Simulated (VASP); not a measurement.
## CuI: single point with HSE06

Crystal: CuI.

```
Cu I
1.0
     4.10539    0.00000    0.00000
     0.00000    4.05511    0.00000
     0.00000    0.00000    6.34568
Cu I
2 2
Direct
  0.50000 0.50000 0.99780
  0.00000 0.00000 0.00220
  0.50000 0.00000 0.26505
  0.00000 0.50000 0.73495
```

This cell differs from its parent crystal: uniaxial x strain +1.2%.

```
Program                            : VASP 6.6.1
Task                               : single point
Functional                         : HSE06
Potentials or basis                : VASP PAW PBE potentials, release 64 (Cu, I)
Cutoff                             : 520 eV
k mesh                             : 4 × 4 × 4
Occupations                        : gaussian, width 0.01 eV
Spin                               : no spin polarisation
Dipole correction                  : no
Grid for exact exchange (PRECFOCK) : Normal
Further INCAR settings             : ALGO = Normal; EDIFF = 1e-06; NBANDS = 26
Share of exact exchange            : 0.25
Screening parameter                : 0.2079 1/Å
```

- Pressure: 1.9 GPa
- Largest force: 0.052 eV/Å
- Band gap on the k mesh: 2.86 eV

Forces in eV/Å, atoms in the order of the input:
```
Cu   0.000  0.000 -0.004
Cu   0.000  0.000  0.004
I    0.000  0.000  0.052
I    0.000  0.000 -0.052
```

Stress tensor (GPa, compression positive):
```
1.78 0.00 0.00
0.00 2.44 0.00
0.00 0.00 1.49
```

Levels at points of the mesh, in eV from the valence-band top:
```csv
k point,band 16,band 17,band 18,band 19,band 20,band 21
"(0.00, 0.00, 0.00)",-0.77,-0.04,0.00,2.86,4.28,4.47
"(0.50, 0.00, 0.00)",-1.59,-0.63,-0.63,5.19,5.19,6.15
"(0.00, 0.50, 0.00)",-1.55,-0.67,-0.67,5.11,5.11,6.07
"(0.50, 0.50, 0.00)",-2.33,-1.71,-1.71,3.76,3.76,3.83
"(0.00, 0.00, 0.50)",-1.63,-0.48,-0.44,4.61,4.75,4.78
"(0.50, 0.00, 0.50)",-0.97,-0.60,-0.60,3.56,3.56,6.49
"(0.00, 0.50, 0.50)",-0.93,-0.63,-0.63,3.51,3.51,6.41
"(0.50, 0.50, 0.50)",-2.49,-1.58,-1.58,5.29,5.29,5.68
```

Wall time 44 min on 2 MPI ranks on Intel(R) Xeon(R) Platinum 8488C (Sapphire Rapids), with other jobs on the host, peak memory 0.39 GiB a rank.

Caveat: the cell differs from its parent crystal (uniaxial x strain +1.2%); the PAW data sets were made with another functional, which shifts forces and pressure a little; spin-orbit coupling is left out, which moves the levels of the heavy elements; this functional lacks dispersion, which binds layers or chains, so the pressure and a relaxed spacing across them are unreliable.
